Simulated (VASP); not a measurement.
Input of a VASP 6.6.1 run:

Contents of POSCAR:

```
Te2Mo
1.0
   -3.5602328140      0.0000000000      0.0000000000
   -1.7801164070     -3.0832520603      0.0000000000
    0.0000000000      0.0000000000     17.5240578200
Te Mo
2 1
Direct
    0.3333333333      0.3333333333      0.8978554500
    0.3333333333      0.3333333333      0.1021445500
    1.0000000000      1.0000000000      0.0000000000
```

File INCAR.step1:

```
SYSTEM = Te2Mo
PREC = Accurate
ENCUT = 550
ISMEAR = 0
SIGMA = 0.05
LREAL = .False.
LASPH = .True.
NELM = 120
NBANDS = 20
GGA = PE
ALGO = Normal
EDIFF = 1E-5
LWAVE = .True.
LCHARG = .False.
GGA_COMPAT = .False.
```

Contents of INCAR.step2:

```
SYSTEM = Te2Mo
PREC = Accurate
ENCUT = 550
EDIFF = 1E-6
ISMEAR = 0
SIGMA = 0.05
LREAL = .False.
LASPH = .True.
NELM = 120
ALGO = Normal
ISIF = 2
LWAVE = .False.
LCHARG = .True.
METAGGA = R2SCAN
LMIXTAU = .True.
LELF = .True.
LVHAR = .True.
NBANDS = 20
ISTART = 1
GGA_COMPAT = .False.
```

The input KPOINTS:

```
Automatic mesh
0
Gamma
  9 9 2
  0 0 0
```

Potentials or basis: VASP PAW PBE potentials, release 64 (Te, Mo_sv).

Command:

```console
$ cat potpaw_PBE.64/Te/POTCAR potpaw_PBE.64/Mo_sv/POTCAR > POTCAR
$ cp INCAR.step1 INCAR
$ mpirun -np 1 vasp_std > vasp.out
$ cp INCAR.step2 INCAR
$ mpirun -np 1 vasp_std > vasp.out
```

(1) Estimate the band gap on the k mesh.

(2) Predict the largest force.

Results:

(1) 1.13 eV.

(2) 0.019 eV/Å.

Caveat: there is no dipole correction, which matters where the two faces differ; the PAW data sets were made with another functional, which shifts forces and pressure a little; spin-orbit coupling is left out, which moves the levels of the heavy elements.

The r2SCAN single point behind this (3 atoms in its input) took 7.6 min of wall time on one MPI rank of Intel Xeon (Emerald Rapids). The host was shared with other jobs, which can slow a run.
